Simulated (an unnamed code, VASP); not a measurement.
# Two plane-wave programs on Na2PS

```xyz
4
Lattice="5.6724 0.0000 0.0000 -2.8362 4.9125 0.0000 0.0000 0.0000 4.9490" Properties=species:S:1:pos:R:3 pbc="T T T"
Na    0.0000    0.0000    3.6756
Na    0.0000    0.0000    1.2734
P     0.0000    0.0000    0.0000
S     0.0000    0.0000    2.4745
```

Alike in both runs: task single point; functional PBE; k mesh 6 × 6 × 4; occupations gaussian, width 0.1 eV; no spin polarisation.

```csv
,VASP,unnamed code
version,VASP 6.6.1,unnamed code
potentials or method,"VASP PAW PBE potentials, release 64 (Na_pv, P, S)","scalar-relativistic, plane waves, PAW"
plane-wave cutoff (eV),520,420
valence electrons in the cell,25,29
```

|  | VASP | unnamed code | unnamed code less VASP |
| --- | --- | --- | --- |
| gap on the k mesh at the Fermi level (eV) | none | none | - |
| rms of the force components (eV/Å) | 7.052 | 8.769 | +1.7164 |

Atom by atom the forces differ by 1.716 eV/Å (rms over components). A gap of «none» marks a metal or a gap that the smearing closes. With one functional, cell and mesh, what is left measures potentials, basis and numerics. VASP's potentials hold 25 valence electrons a cell and the unnamed code's 29, so a difference there can come from the potentials and not from the codes.

Cost of the runs:

|  | VASP | unnamed code |
| --- | --- | --- |
| wall time | not given | 10 s |
| run on | 1 core | 1 thread |
| processor | virtual AMD Turin | Arm Neoverse V1 |
| launch command | `mpirun -np 1 vasp_std > vasp.out` | `dft run input.yaml --threads 1 --pin off --max-ram 2048MiB --backend cpu --events-out ev --progress --plain --runs-dir out` |

Each time is that of a single run on a shared host, so it is rough. A time includes anything else that the run computed. The unnamed code was a development build.
